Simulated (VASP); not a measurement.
# AlCo (P4/mmm) in VASP: single point with PBE

Aim: the single point of AlCo with PBE.

All numbers are computed with VASP 6.6.1; they aren't measurements. Logs are shortened: lines on timing, memory, paths and dates and some standing lists are left out, and cuts for length are marked.

### Step 1. The cell of the first run

The structure is tetragonal, space group P4/mmm (No. 123). The conventional cell has a = 2.852 Å, b = 2.852 Å, c = 3.137 Å, α = 90.00°, β = 90.00°, γ = 90.00°. Within 3.4 Å of Al (site symmetry 4/mmm) lie 8 Co at 2.55 Å and 6 Al at 2.85 to 3.14 Å. Co (site symmetry 4/mmm) has 8 Al at 2.55 Å and 6 Co at 2.85 to 3.14 Å within 3.4 Å.

### Step 2. Single point, PBE (strain +0.1000 x Voigt [1, 0, 0, 0, 0, 0])

INCAR reads:

```
SYSTEM = AlCo
PREC = Accurate
ENCUT = 520
EDIFF = 1E-6
ISMEAR = 0
SIGMA = 0.15
LREAL = .FALSE.
LASPH = .TRUE.
NELM = 80
ALGO = Fast
ISIF = 2
LWAVE = .FALSE.
LCHARG = .FALSE.
GGA = PE
NBANDS = 13
```

KPOINTS reads:

```
Automatic mesh
0
G
  22 22 22
  0 0 0
```

POSCAR reads:

```
AlCo
1.0
    3.1370926503      0.0000000000      0.0000000000
    0.0000000000      2.8519024094      0.0000000000
    0.0000000000      0.0000000000      2.8519024094
Al Co
1 1
Direct
    0.0000000000      0.0000000000      0.0000000000
    0.5000000000      0.5000000000      0.5000000000
```

Potentials or basis: VASP PAW PBE potentials, release 64 (Al, Co).

Started as:

```console
$ cat potpaw_PBE.64/Al/POTCAR potpaw_PBE.64/Co/POTCAR > POTCAR
$ mpirun -np 1 vasp_std > vasp.out
```

OUTCAR:

```text
SYSTEM = AlCo
   PREC = Accurate
   ENCUT = 520
   EDIFF = 1E-6
   ISMEAR = 0
   LREAL = .FALSE.
   LASPH = .TRUE.
   NELM = 80
   ISIF = 2
   GGA = PE

 ion  position               nearest neighbor table
   1  0.000  0.000  0.000-   2 2.55   2 2.55   2 2.55   2 2.55   2 2.55   2 2.55   2 2.55   2 2.55

   2  0.500  0.500  0.500-   1 2.55   1 2.55   1 2.55   1 2.55   1 2.55   1 2.55   1 2.55   1 2.55

  LATTYP: Found a simple tetragonal cell.
 ALAT       =     2.8519024094
 C/A-ratio  =     1.1000000000

  Lattice vectors:

 A1 = (   0.0000000000,   2.8519024094,   0.0000000000)
 A2 = (   0.0000000000,   0.0000000000,   2.8519024094)
 A3 = (   3.1370926503,   0.0000000000,   0.0000000000)

Analysis of symmetry for initial positions (statically):
=====================================================================
 Subroutine PRICEL returns:
 Original cell was already a primitive cell.

 Routine SETGRP: Setting up the symmetry group for a
 simple tetragonal supercell.

 Subroutine GETGRP returns: Found 16 space group operations
 (whereof 16 operations were pure point group operations)
 out of a pool of 16 trial point group operations.

The static configuration has the point symmetry D_4h.

Analysis of symmetry for dynamics (positions and initial velocities):
=====================================================================
 Subroutine PRICEL returns:
 Original cell was already a primitive cell.

 Routine SETGRP: Setting up the symmetry group for a
 simple tetragonal supercell.

 Subroutine GETGRP returns: Found 16 space group operations
 (whereof 16 operations were pure point group operations)
 out of a pool of 16 trial point group operations.

The dynamic configuration has the point symmetry D_4h.

 Subroutine INISYM returns: Found 16 space group operations
 (whereof 16 operations are pure point group operations),
 and found     1 'primitive' translations

----------------------------------------------------------------------------------------

                                     Primitive cell

  volume of cell :      25.5151

  direct lattice vectors                    reciprocal lattice vectors
     3.137092650  0.000000000  0.000000000     0.318766486  0.000000000  0.000000000
     0.000000000  2.851902409  0.000000000     0.000000000  0.350643134  0.000000000
     0.000000000  0.000000000  2.851902409     0.000000000  0.000000000  0.350643134

  length of vectors
     3.137092650  2.851902409  2.851902409     0.318766486  0.350643134  0.350643134

  position of ions in fractional coordinates (direct lattice)
     0.000000000  0.000000000  0.000000000
     0.500000000  0.500000000  0.500000000

  ion indices of the primitive-cell ions
   primitive index   ion index
                 1           1
                 2           2

----------------------------------------------------------------------------------------

 KPOINTS: Automatic mesh

Automatic generation of k-mesh.
 Grid dimensions read from file:
 generate k-points for:   22   22   22

 Generating k-lattice:

  Cartesian coordinates                     Fractional coordinates (reciprocal lattice)
     0.014489386  0.000000000  0.000000000     0.045454545  0.000000000  0.000000000
     0.000000000  0.015938324  0.000000000     0.000000000  0.045454545  0.000000000
     0.000000000  0.000000000  0.015938324     0.000000000  0.000000000  0.045454545

  Length of vectors
     0.014489386  0.015938324  0.015938324

  Shift w.r.t. Gamma in fractional coordinates (k-lattice)
     0.000000000  0.000000000  0.000000000

 Subroutine IBZKPT returns following result:
 ===========================================

 Found    936 irreducible k-points:

 Following reciprocal coordinates:
            Coordinates               Weight
  0.000000  0.000000  0.000000      1.000000
  0.045455  0.000000  0.000000      2.000000
  0.090909  0.000000  0.000000      2.000000
  0.136364  0.000000  0.000000      2.000000
  0.181818  0.000000  0.000000      2.000000
  0.227273  0.000000  0.000000      2.000000
[... 16 lines left out ...]
  0.454545  0.045455  0.000000      8.000000
  0.500000  0.045455  0.000000      4.000000
 [... further k-points ...]
   k-points           NKPTS =    936   k-points in BZ     NKDIM =    936   number of bands    NBANDS=     13
   number of dos      NEDOS =    301   number of ions     NIONS =      2
   total plane-waves  NPLWV =  13824
   dimension x,y,z NGX =    24 NGY =   24 NGZ =   24
   dimension x,y,z NGXF=    48 NGYF=   48 NGZF=   48
   ions per type =               1   1
   NGX,Y,Z   is equivalent  to a cutoff of  12.72, 13.99, 13.99 a.u.
   NGXF,Y,Z  is equivalent  to a cutoff of  25.44, 27.98, 27.98 a.u.
 SYSTEM =  AlCo
   PREC   = accura    normal or accurate (medium, high low for compatibility)
   ISTART =      0    job   : 0-new  1-cont  2-samecut
   ICHARG =      2    charge: 1-file 2-atom 10-const
   ISPIN  =      1    spin polarized calculation?
   LNONCOLLINEAR =      F non collinear calculations
   LSORBIT =      F    spin-orbit coupling
   LASPH  =      T    aspherical Exc in radial PAW
   ENCUT  =  520.0 eV  38.22 Ry    6.18 a.u.   5.83  5.30  5.30*2*pi/ulx,y,z
   NELM   =     80;   NELMIN=  2; NELMDL= -5     # of ELM steps
   EDIFF  = 0.1E-05   stopping-criterion for ELM
   LREAL  =      F    real-space projection
   EDIFFG = 0.1E-04   stopping-criterion for IOM
   NSW    =      0    number of steps for IOM
   IBRION =     -1    ionic relax: 0-MD 1-quasi-New 2-CG
   NFREE  =      0    steps in history (QN), initial steepest desc. (CG)
   ISIF   =      2    stress and relaxation
   ISYM   =      2    0-nonsym 1-usesym 2-fastsym
   POTIM  = 0.5000    time-step for ionic-motion
   TEBEG  =    0.0;   TEEND  =   0.0 temperature during run
   PSTRESS=    0.0 pullay stress
   NELECT =      12.0000    total number of electrons
   NUPDOWN=      -1.0000    fix difference up-down
   EMIN   =  10.00;   EMAX   =-10.00  energy-range for DOS
   EFERMI =   0.00;   METHOD = LEGACY
   ISMEAR =     0;   SIGMA  =   0.15  broadening in eV -4-tet -1-fermi 0-gaus
   EFERMI_NEDOS =   21; number of points for ismear=-14 and -15
   IALGO  =     68    algorithm
   IMIX   =      4    mixing-type and parameters
     AMIX     =   0.40;   BMIX     =  1.00
     AMIX_MAG =   1.60;   BMIX_MAG =  1.00
  volume/ion in A,a.u.               =      12.76        86.09
  Fermi-wavevector in a.u.,A,eV,Ry     =   1.273121  2.405850 22.052828  1.620837
  Thomas-Fermi vector in A             =   2.405962
   LORBIT       =      0    0 simple, 1 ext, 2 COOP (PROOUT), +10 PAW based schemes
   GGA     = PE    functional components
   LHFCALC =     F    Hartree Fock is set to
   AEXX    =    0.0000 exact exchange contribution
   IVDW    =     0    specifies the selected vdW correction
   LEPSILON=     F    determine dielectric tensor
   LRPA    =     F    only Hartree local field effects (RPA)
 non-spin polarized calculation
 RMM-DIIS sequential band-by-band and
 Gauss-broadening in eV      SIGMA  =   0.15
  energy-cutoff  :      520.00
  volume of cell :       25.52
 maximum number of plane-waves:       712
 NGX is ok and might be reduce to    24
   NGX = 11   NGY = 11   NGZ = 11

 number of electron      11.9999995 magnetization

 Free energy of the ion-electron system (eV)
  ---------------------------------------------------
  ext. energy  EPLUGINS =         0.00000000
  ---------------------------------------------------
  free energy    TOTEN  =       -11.84343563 eV

  energy without entropy =      -11.83077733  energy(sigma->0) =      -11.83710648

 E-fermi :   9.1532     XC(G=0): -11.7999

 val. band max:        9.1507438755   @ k =   0.3636   0.0455   0.0000
 cond. band min:       9.1538418066   @ k =   0.4091   0.1364   0.0909
 fundamental gap:      0.0030979311
 Fermi energy:         9.1531900833

 k-point     1 :       0.0000    0.0000    0.0000
  band No.  band energies     occupation
      1      -1.1160      2.00000
      2       6.7055      2.00000
      3       6.8458      2.00000
      4       8.5433      2.00000
      5       8.5433      2.00000
      6       8.8044      1.99899
      7      12.8095      0.00000
      8      15.9238      0.00000
      9      15.9238      0.00000
     10      16.9651      0.00000
     11      17.9877      0.00000
     12      23.0557      0.00000
     13      29.2206      0.00000

 k-point     2 :       0.0455    0.0000    0.0000
  band No.  band energies     occupation
      1      -1.0839      2.00000
      2       6.6906      2.00000
      3       6.8527      2.00000
      4       8.5312      2.00000
      5       8.5312      2.00000
      6       8.8055      1.99896
      7      12.5545      0.00000
      8      15.9671      0.00000
      9      15.9671      0.00000
     10      17.2588      0.00000
     11      17.9816      0.00000
     12      23.1064      0.00000
     13      28.8087      0.00000

 k-point     3 :       0.0909    0.0000    0.0000
  band No.  band energies     occupation
      1      -0.9876      2.00000
      2       6.6405      2.00000
      3       6.8727      2.00000
      4       8.4961      2.00000
      5       8.4961      2.00000
      6       8.8085      1.99884
      7      11.9532      0.00000
      8      16.0956      0.00000
      9      16.0956      0.00000
     10      17.9635      0.00000
     11      17.9730      0.00000
     12      23.2658      0.00000
     13      27.9612      0.00000
[... 305 lines left out ...]
 k-point    23 :       0.4545    0.0455    0.0000
  band No.  band energies     occupation
      1       1.8953      2.00000
      2       3.3713      2.00000
      3       7.2052      2.00000
      4       8.0074      2.00000
      5       8.0301      2.00000
      6       8.8392      1.99692
      7       9.0088      1.82658
      8      17.3664      0.00000
      9      19.4684      0.00000
     10      19.6166      0.00000
     11      20.7220      0.00000
     12      20.9955      0.00000
     13      23.2580      0.00000

 k-point    24 :       0.5000    0.0455    0.0000
  band No.  band energies     occupation
      1       2.2075      2.00000
      2       3.0286      2.00000
      3       7.2133      2.00000
      4       7.9985      2.00000
      5       8.0206      2.00000
      6       8.8403      1.99682
      7       8.9951      1.86386
      8      17.3900      0.00000
      9      19.8476      0.00000
     10      20.2557      0.00000
     11      20.2722      0.00000
     12      20.3140      0.00000
     13      23.3763      0.00000

 [... further k-points ...]

------------------------ aborting loop because EDIFF is reached ----------------------------------------

  FORCE on cell =-STRESS in cart. coord.  units (eV):
  Direction    XX          YY          ZZ          XY          YZ          ZX
  --------------------------------------------------------------------------------------
  -------------------------------------------------------------------------------------
  Total       -2.9092521     -1.7156051     -1.7156051      0.0000000      0.0000000      0.0000000
  in kB     -182.6817936   -107.7286540   -107.7286540      0.0000000      0.0000000      0.0000000
  external PRESSURE =    -132.7130339 kB  Pullay stress =       0.0000000 kB

 VOLUME and BASIS-vectors are now :
 -----------------------------------------------------------------------------
  energy-cutoff  :      520.00
  volume of cell :       25.52
      direct lattice vectors                 reciprocal lattice vectors
     3.137092650  0.000000000  0.000000000     0.318766486  0.000000000  0.000000000
     0.000000000  2.851902409  0.000000000     0.000000000  0.350643134  0.000000000
     0.000000000  0.000000000  2.851902409     0.000000000  0.000000000  0.350643134

 POSITION                                       TOTAL-FORCE (eV/Angst)
 -----------------------------------------------------------------------------------
      0.00000      0.00000      0.00000         0.000000      0.000000      0.000000
      1.56855      1.42595      1.42595         0.000000      0.000000      0.000000
 -----------------------------------------------------------------------------------
    total drift:                                0.000000     -0.000000     -0.000000

  FREE ENERGIE OF THE ION-ELECTRON SYSTEM (eV)
  ---------------------------------------------------
  free  energy   TOTEN  =       -11.8434356321 eV

  energy  without entropy=      -11.8307773303  energy(sigma->0) =      -11.83710648
```

Run time: 4 min. Hardware: 1 thread of Intel Xeon Platinum 8259CL at 2.50GHz (Skylake/Cascade Lake), shared host; peak memory 0.42 GiB.

Results:

| Quantity | Value |
| --- | --- |
| Free energy | -11.8434 eV |
| Pressure | -13.3 GPa |
| Band gap on the k mesh | zero (bands 6 and 7 overlap by 2.62 eV) |

Caveat: the cell differs from its parent crystal (strain +0.1000 x Voigt [1, 0, 0, 0, 0, 0]); the stress differs along the axes, from -18 to -11 GPa; the run has no spin polarisation.
